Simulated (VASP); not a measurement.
Runs of VASP 6.6.1 on Zr. The structure is that of space group I4/mmm (No. 139), or close to it. The cells are those of the table. 

| cell | gap on the mesh (eV) | pressure (GPa) |
| --- | --- | --- |
| a = 3.131, b = 3.131, c = 2.934 Å, angles 62.1, 62.1, 55.9°, 1 atom | none | (b) |
| a = 2.998, b = 2.998, c = 3.061 Å, angles 59.3, 59.3, 61.4°, 1 atom | none | (a) |
| a = 3.064, b = 3.064, c = 3.189 Å, angles 58.6, 58.6, 62.7°, 1 atom | none | 5.4 |
| a = 3.126, b = 3.126, c = 3.189 Å, angles 59.3, 59.3, 61.3°, 1 atom | none | 1.0 |
| a = 3.131, b = 3.131, c = 3.317 Å, angles 58.0, 58.0, 64.0°, 1 atom | none | -2.6 |
| a = 3.192, b = 3.192, c = 3.317 Å, angles 58.7, 58.7, 62.6°, 1 atom | none | -5.9 |

Alike in all rows: task single point; level PBEsol; potentials or basis VASP PAW PBE potentials, release 64 (Zr_sv); no spin polarisation; k mesh 18 × 18 × 18; cutoff (eV) 520; smearing gaussian 0.15 eV.

Q: Estimate the missing entries.

A: (a) 16.1; (b) 10.5.

Caveats: the PAW data sets were made with another functional, which shifts forces and pressure a little; the cell stands under pressure (at least some runs); the cell stands under tension (at least some runs).

A k mesh can miss the band edges, and the runs leave out spin-orbit coupling on Zr.

A gap of «none» marks levels without a gap at the run's occupations.

Run times: 6 timed runs behind this (PBEsol single point) needed 43 to 79 s of wall time each (median 52 s), on one MPI rank of Intel Xeon 6975P-C (Granite Rapids). Launch command: `mpirun -np 1 vasp_std > vasp.out`. The hosts were shared, so the times are rough.
